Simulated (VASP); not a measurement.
# MgN2O in VASP: further runs

The runs below take MgN2O through single point, with PBE+D3(BJ).

Program: VASP 6.6.1. These are calculated values, not measurements. Logs are shortened: lines on timing, memory, paths and dates and some standing lists are left out, and cuts for length are marked.

### Step 1. The cell of the first run

The cell holds a slab with vacuum, 4 atoms: a = 3.295 Å, b = 3.295 Å, c = 18.800 Å, α = 90.00°, β = 90.00°, γ = 120.00°.

### Step 2. Single point, PBE+D3(BJ)

File INCAR:

```
SYSTEM = MgN2O
PREC = Accurate ; ENCUT = 520
EDIFF = 1E-6 ; ISMEAR = 0
SIGMA = 0.05 ; LREAL = .FALSE.
LASPH = .TRUE. ; NELM = 120
ALGO = Normal ; ISIF = 2
LWAVE = .FALSE. ; LCHARG = .FALSE.
LDIPOL = .TRUE. ; IDIPOL = 3
DIPOL = 0.5 0.5 0.326 ; GGA = PE
IVDW = 12 ; NBANDS = 17
GGA_COMPAT = .FALSE. ; NELMDL = -8
```

File KPOINTS:

```
regular mesh
0
G
  9 9 1
  0 0 0
```

File POSCAR:

```
MgN2O
1.0
    3.2945171183      0.0000000000      0.0000000000
   -1.6472585592      2.8531355176      0.0000000000
    0.0000000000      0.0000000000     18.8000000000
Mg O N
1 1 2
Direct
    0.3333333333      0.6666666667      0.2127659574
    0.6666666667      0.3333333333      0.2127659574
    1.0000000000      1.0000000000      0.4095744681
    1.0000000000      1.0000000000      0.4680851064
```

Potentials or basis: VASP PAW PBE potentials, release 64 (Mg, O, N).

Launch:

```console
> cat potpaw_PBE.64/Mg/POTCAR potpaw_PBE.64/O/POTCAR potpaw_PBE.64/N/POTCAR > POTCAR
> mpirun -np 1 vasp_std > vasp.out
```

OUTCAR:

```text
SYSTEM = MgN2O
   PREC = Accurate
   ENCUT = 520
   EDIFF = 1E-6
   ISMEAR = 0
   LREAL = .FALSE.
   LASPH = .TRUE.
   NELM = 120
   ISIF = 2
   GGA = PE
   IVDW = 12
   NELMDL = -8
 IVDW          = 12

 ion  position               nearest neighbor table
   1  0.333  0.667  0.213-   2 1.90   2 1.90   2 1.90
   2  0.667  0.333  0.213-   1 1.90   1 1.90   1 1.90
   3  0.000  0.000  0.410-   4 1.10
   4  0.000  0.000  0.468-   3 1.10

  LATTYP: Found a hexagonal cell.
 ALAT       =     3.2945171183
 C/A-ratio  =     5.7064508469

  Lattice vectors:

 A1 = (   3.2945171183,   0.0000000000,   0.0000000000)
 A2 = (  -1.6472585592,   2.8531355176,   0.0000000000)
 A3 = (   0.0000000000,   0.0000000000,  18.8000000000)

Analysis of symmetry for initial positions (statically):
=====================================================================
 Subroutine PRICEL returns:
 Original cell was already a primitive cell.

 Routine SETGRP: Setting up the symmetry group for a
 hexagonal supercell.

 Subroutine GETGRP returns: Found  6 space group operations
 (whereof  6 operations were pure point group operations)
 out of a pool of 24 trial point group operations.

The static configuration has the point symmetry C_3v.

Analysis of symmetry for dynamics (positions and initial velocities):
=====================================================================
 Subroutine PRICEL returns:
 Original cell was already a primitive cell.

 Routine SETGRP: Setting up the symmetry group for a
 hexagonal supercell.

 Subroutine GETGRP returns: Found  6 space group operations
 (whereof  6 operations were pure point group operations)
 out of a pool of 24 trial point group operations.

The dynamic configuration has the point symmetry C_3v.

 Subroutine INISYM returns: Found  6 space group operations
 (whereof  6 operations are pure point group operations),
 and found     1 'primitive' translations

----------------------------------------------------------------------------------------

                                     Primitive cell

  volume of cell :     176.7144

  direct lattice vectors                    reciprocal lattice vectors
     3.294517118  0.000000000  0.000000000     0.303534620  0.175245794  0.000000000
    -1.647258559  2.853135518  0.000000000     0.000000000  0.350491589  0.000000000
     0.000000000  0.000000000 18.800000000     0.000000000  0.000000000  0.053191489

  length of vectors
     3.294517118  3.294517118 18.800000000     0.350491589  0.350491589  0.053191489

[... 81 lines left out ...]
   PSTRESS=    0.0 pullay stress
   NELECT =      18.0000    total number of electrons
   NUPDOWN=      -1.0000    fix difference up-down
   EMIN   =  10.00;   EMAX   =-10.00  energy-range for DOS
   EFERMI =   0.00;   METHOD = LEGACY
   ISMEAR =     0;   SIGMA  =   0.05  broadening in eV -4-tet -1-fermi 0-gaus
   EFERMI_NEDOS =   21; number of points for ismear=-14 and -15
   IALGO  =     38    algorithm
   IMIX   =      4    mixing-type and parameters
     AMIX     =   0.40;   BMIX     =  1.00
     AMIX_MAG =   1.60;   BMIX_MAG =  1.00
  volume/ion in A,a.u.               =      44.18       298.13
  Fermi-wavevector in a.u.,A,eV,Ry     =   0.764554  1.444798  7.953194  0.584543
  Thomas-Fermi vector in A             =   1.864481
   LORBIT       =      0    0 simple, 1 ext, 2 COOP (PROOUT), +10 PAW based schemes
   GGA     = PE    functional components
   LHFCALC =     F    Hartree Fock is set to
   AEXX    =    0.0000 exact exchange contribution
   IVDW    =    12    specifies the selected vdW correction
   LEPSILON=     F    determine dielectric tensor
   LRPA    =     F    only Hartree local field effects (RPA)
 non-spin polarized calculation
 Gauss-broadening in eV      SIGMA  =   0.05
  energy-cutoff  :      520.00
  volume of cell :      176.71
 maximum number of plane-waves:      4788
 NGX is ok and might be reduce to    28
   NGX = 13   NGY = 13   NGZ = 69

 dipolmoment           0.000000      0.000000     -0.001685 electrons x Angstroem

 number of electron      18.0000001 magnetization

 dipolmoment           0.000000      0.000000      0.001808 electrons x Angstroem

 Free energy of the ion-electron system (eV)
  ---------------------------------------------------
  ext. energy  EPLUGINS =         0.00000000
  ---------------------------------------------------
  free energy    TOTEN  =       -27.54243435 eV

  energy without entropy =      -27.54243435  energy(sigma->0) =      -27.54243435

 E-fermi :  -3.4677     XC(G=0):  -3.5203

 val. band max:       -3.6935860170   @ k =   0.3333   0.3333   0.0000
 cond. band min:      -1.4957654529   @ k =   0.4444  -0.0000   0.0000
 fundamental gap:      2.1978205641
 Fermi energy:        -3.4676968207

 k-point     1 :       0.0000    0.0000    0.0000
  band No.  band energies     occupation
      1     -27.1684      2.00000
      2     -19.0365      2.00000
      3     -12.4350      2.00000
      4      -9.6985      2.00000
      5      -9.6985      2.00000
      6      -9.3142      2.00000
[... 217 lines left out ...]
      4     -10.6290      2.00000
      5     -10.6280      2.00000
      6      -8.5558      2.00000
[... 9 lines left out ...]
     16       6.0192      0.00000
     17       6.7645      0.00000

------------------------ aborting loop because EDIFF is reached ----------------------------------------

 vacuum level on the upper side and lower side of the slab       (xc-potential included)        -0.096        -0.120

 Edisp (eV)   -0.30913

 E8    (eV) :    -0.1074

  FORCE on cell =-STRESS in cart. coord.  units (eV):
  Direction    XX          YY          ZZ          XY          YZ          ZX
  --------------------------------------------------------------------------------------
  -------------------------------------------------------------------------------------
  Total       0.28958     0.28958     2.00005    -0.00000     0.00000    -0.00000
  in kB       2.62546     2.62546    18.13341    -0.00000     0.00000    -0.00000
  external pressure =        7.79 kB  Pullay stress =        0.00 kB

 VOLUME and BASIS-vectors are now :
 -----------------------------------------------------------------------------
  energy-cutoff  :      520.00
  volume of cell :      176.71
      direct lattice vectors                 reciprocal lattice vectors
     3.294517118  0.000000000  0.000000000     0.303534620  0.175245794  0.000000000
    -1.647258559  2.853135518  0.000000000     0.000000000  0.350491589  0.000000000
     0.000000000  0.000000000 18.800000000     0.000000000  0.000000000  0.053191489

 POSITION                                       TOTAL-FORCE (eV/Angst)
 -----------------------------------------------------------------------------------
     -0.00000      1.90209      4.00000         0.000000     -0.000000      0.029923
      1.64726      0.95105      4.00000        -0.000000      0.000000      0.008121
      0.00000      0.00000      7.70000         0.000000     -0.000000     -2.088576
      0.00000      0.00000      8.80000         0.000000     -0.000000      2.050532
 -----------------------------------------------------------------------------------
    total drift:                               -0.000000      0.000000      0.000211

  FREE ENERGIE OF THE ION-ELECTRON SYSTEM (eV)
  ---------------------------------------------------
  free  energy   TOTEN  =       -27.8515655517 eV

  energy  without entropy=      -27.8515655517  energy(sigma->0) =      -27.85156555

 vacuum level on the upper side and lower side of the slab         1.808         1.774
```

OSZICAR:

```text
N       E                     dE             d eps       ncg     rms          rms(c)
DAV:   1     0.138002159636E+03    0.13800E+03   -0.67547E+03   408   0.791E+02
DAV:   2    -0.120010376673E+02   -0.15000E+03   -0.14226E+03   587   0.189E+02
DAV:   3    -0.315564881984E+02   -0.19555E+02   -0.19442E+02   504   0.802E+01
[... 19 lines left out ...]
DAV:  23    -0.275424279283E+02   -0.17779E-04   -0.12904E-06   375   0.387E-03    0.584E-04
DAV:  24    -0.275424316411E+02   -0.37128E-05   -0.74278E-08   380   0.151E-03    0.175E-04
DAV:  25    -0.275424330822E+02   -0.14411E-05   -0.29224E-08   431   0.946E-04    0.275E-04
DAV:  26    -0.275424341898E+02   -0.11077E-05   -0.28364E-08   362   0.765E-04    0.134E-04
DAV:  27    -0.275424343486E+02   -0.15880E-06   -0.46271E-09   388   0.339E-04
   1 F= -.27851566E+02 E0= -.27851566E+02  d E =-.952562E-12
```

stdout:

```text
POSCAR found type information on POSCAR MgO N
 POSCAR found :  3 types and       4 ions
 scaLAPACK will be used
 LDA part: xc-table for (Slater+PW92), standard interpolation
 POSCAR, INCAR and KPOINTS ok, starting setup
 FFT: planning ... GRIDC
 FFT: planning ... GRID_SOFT
 FFT: planning ... GRID
 WAVECAR not read
 entering main loop
```

Run time: 78 s. Hardware: 1 thread of Intel Xeon 8481C, shared host; peak memory 0.34 GiB.

Results:

* Free energy: -27.8516 eV
* Largest force: 2.089 eV/Å
* Band gap on the k mesh: 2.20 eV (least direct gap 2.30 eV)
* Dispersion energy per atom: -0.077 eV

Forces in eV/Å, atoms in the order of the input:
```
Mg   0.000  0.000  0.030
O    0.000  0.000  0.008
N    0.000  0.000 -2.089
N    0.000  0.000  2.051
```

Levels at points of the mesh, in eV from the valence-band top:
```
           k point  band 5  band 6  band 7  band 8  band 9  band 10  band 11  band 12  band 13  band 14
(0.00, 0.00, 0.00)   -6.00   -5.62   -0.93   -0.32   -0.32     3.55     3.95     3.95     5.25     5.54
```

Caveat: the standard files for N, O and F lose accuracy on very short bonds.

### Step 3. Single point, PBE+D3(BJ)

File INCAR:

```
SYSTEM = MgN2O
PREC = Accurate ; ENCUT = 520
EDIFF = 1E-6 ; ISMEAR = 0
SIGMA = 0.05 ; LREAL = .False.
LASPH = .True. ; NELM = 120
ALGO = Normal ; ISIF = 2
LWAVE = .False. ; LCHARG = .False.
LDIPOL = .True. ; IDIPOL = 3
DIPOL = 0.5 0.5 0.326 ; GGA = PE
IVDW = 12 ; NBANDS = 17
GGA_COMPAT = .False. ; NELMDL = -8
```

File KPOINTS:

```
Automatic mesh
0
Gamma
  9 9 1
  0 0 0
```

POSCAR, as its differences from that of step 2:

```diff
@@ -10,3 +10,3 @@
     0.6666666667      0.3333333333      0.2127659574
-    1.0000000000      1.0000000000      0.4095744681
-    1.0000000000      1.0000000000      0.4680851064
+    0.3333333333      0.6666666667      0.4095744681
+    0.3333333333      0.6666666667      0.4680851064
```

Potentials or basis: VASP PAW PBE potentials, release 64 (Mg, O, N).

Launch:

```console
> cat potpaw_PBE.64/Mg/POTCAR potpaw_PBE.64/O/POTCAR potpaw_PBE.64/N/POTCAR > POTCAR
> mpirun -np 1 vasp_std > vasp.out
```

Run time: 1.9 min. Hardware: 1 thread of Intel Xeon (Emerald Rapids), shared host; peak memory 0.34 GiB.

The run converged. Its results:

```
Free energy                : -27.8596 eV
Largest force              : 2.093 eV/Å
Band gap on the k mesh     : 2.15 eV (least direct gap 2.26 eV)
Dispersion energy per atom : -0.077 eV
```

Forces in eV/Å, atoms in the order of the input:
```
Mg   0.000  0.000  0.047
O    0.000  0.000  0.008
N    0.000  0.000 -2.093
N    0.000  0.000  2.037
```

Levels at points of the mesh, in eV from the valence-band top:
```csv
k point,band 7,band 8,band 9,band 10,band 11,band 12
"(0.00, 0.00, 0.00)",-0.93,-0.32,-0.32,3.56,3.89,3.89
```

Caveat: the standard files for N, O and F lose accuracy on very short bonds.

### Step 4. Single point, PBE+D3(BJ)

File INCAR:

```
SYSTEM = MgN2O
  PREC = Accurate
  ENCUT = 520
  EDIFF = 1E-6
  ISMEAR = 0
  SIGMA = 0.05
  LREAL = .False.
  LASPH = .True.
  NELM = 120
  ALGO = Normal
  ISIF = 2
  LWAVE = .False.
  LCHARG = .False.
  LDIPOL = .True.
  IDIPOL = 3
  DIPOL = 0.5 0.5 0.326
  GGA = PE
  IVDW = 12
  NBANDS = 17
  GGA_COMPAT = .False.
  NELMDL = -8
```

KPOINTS is that of step 3.

POSCAR, as its differences from that of step 3:

```diff
@@ -10,3 +10,3 @@
     0.6666666667      0.3333333333      0.2127659574
-    0.3333333333      0.6666666667      0.4095744681
-    0.3333333333      0.6666666667      0.4680851064
+    0.6666666667      1.3333333333      0.4095744681
+    0.6666666667      1.3333333333      0.4680851064
```

Launch:

```console
> cat potpaw_PBE.64/Mg/POTCAR potpaw_PBE.64/O/POTCAR potpaw_PBE.64/N/POTCAR > POTCAR
> mpirun -np 1 vasp_std > vasp.out
```

Run time: 81 s. Hardware: 1 thread of Intel Xeon 8481C, shared host; peak memory 0.34 GiB.

Results (log left out):

```
Free energy                : -27.8383 eV
Largest force              : 2.056 eV/Å
Band gap on the k mesh     : 2.12 eV (least direct gap 2.22 eV)
Dispersion energy per atom : -0.077 eV
```

Forces on the atoms (eV/Å):
```
Mg   0.000  0.000 -0.003
O    0.000  0.000  0.003
N    0.000  0.000 -2.056
N    0.000  0.000  2.055
```

Levels at points of the mesh, in eV from the valence-band top:
| k point | band 7 | band 8 | band 9 | band 10 | band 11 | band 12 |
| --- | --- | --- | --- | --- | --- | --- |
| (0.00, 0.00, 0.00) | -0.94 | -0.33 | -0.33 | 3.54 | 3.87 | 3.87 |

Caveat: the standard files for N, O and F lose accuracy on very short bonds.

### Step 5. Single point, PBE+D3(BJ)

File INCAR:

```
PREC = Accurate ; ENCUT = 520
EDIFF = 1E-6 ; ISMEAR = 0
SIGMA = 0.05 ; LREAL = F
LASPH = T ; NELM = 120
ALGO = Normal ; ISIF = 2
LWAVE = F ; LCHARG = F
LDIPOL = T ; IDIPOL = 3
DIPOL = 0.5 0.5 0.326 ; GGA = PE
IVDW = 12 ; NBANDS = 17
GGA_COMPAT = F ; NELMDL = -8
```

File KPOINTS:

```
Automatic mesh
0
Gamma
  9 9 1
```

POSCAR, as its differences from that of step 4:

```diff
@@ -10,3 +10,3 @@
     0.6666666667      0.3333333333      0.2127659574
-    0.6666666667      1.3333333333      0.4095744681
-    0.6666666667      1.3333333333      0.4680851064
+    0.3333333333      0.6666666667      0.4095744681
+    0.3333333333      0.6666666667      0.4680851064
```

Launch:

```console
> cat potpaw_PBE.64/Mg/POTCAR potpaw_PBE.64/O/POTCAR potpaw_PBE.64/N/POTCAR > POTCAR
> mpirun -np 1 vasp_std > vasp.out
```

Wall time 71 s (1 thread of Intel Xeon 8481C, shared host); peak memory 0.34 GiB.

It converged, with:

| Quantity | Value |
| --- | --- |
| Free energy | -27.8596 eV |
| Largest force | 2.093 eV/Å |
| Band gap on the k mesh | 2.15 eV (least direct gap 2.26 eV) |
| Dispersion energy per atom | -0.077 eV |

Forces on the atoms (eV/Å):
```
Mg   0.000  0.000  0.047
O    0.000  0.000  0.008
N    0.000  0.000 -2.093
N    0.000  0.000  2.037
```

Levels at points of the mesh, in eV from the valence-band top:
| k point | band 6 | band 7 | band 8 | band 9 | band 10 | band 11 | band 12 | band 13 |
| --- | --- | --- | --- | --- | --- | --- | --- | --- |
| (0.00, 0.00, 0.00) | -5.68 | -0.93 | -0.32 | -0.32 | 3.56 | 3.89 | 3.89 | 5.21 |

Caveat: the standard files for N, O and F lose accuracy on very short bonds.

### Step 6. The runs side by side

```csv
cell,gap on the mesh (eV),largest force (eV/Å)
"as given, atomic positions A",2.20,2.09
"as given, atomic positions B",2.15,2.09
"as given, atomic positions C",2.12,2.06
```

Alike in all rows: task single point; level PBE+D3(BJ); potentials or basis VASP PAW PBE potentials, release 64 (Mg, O, N); no spin polarisation; k mesh 9 × 9 × 1; cutoff (eV) 520; smearing gaussian 0.05 eV.

Caveats: the standard files for N, O and F lose accuracy on very short bonds.

Absolute energies hang on the potentials; compare differences alone.
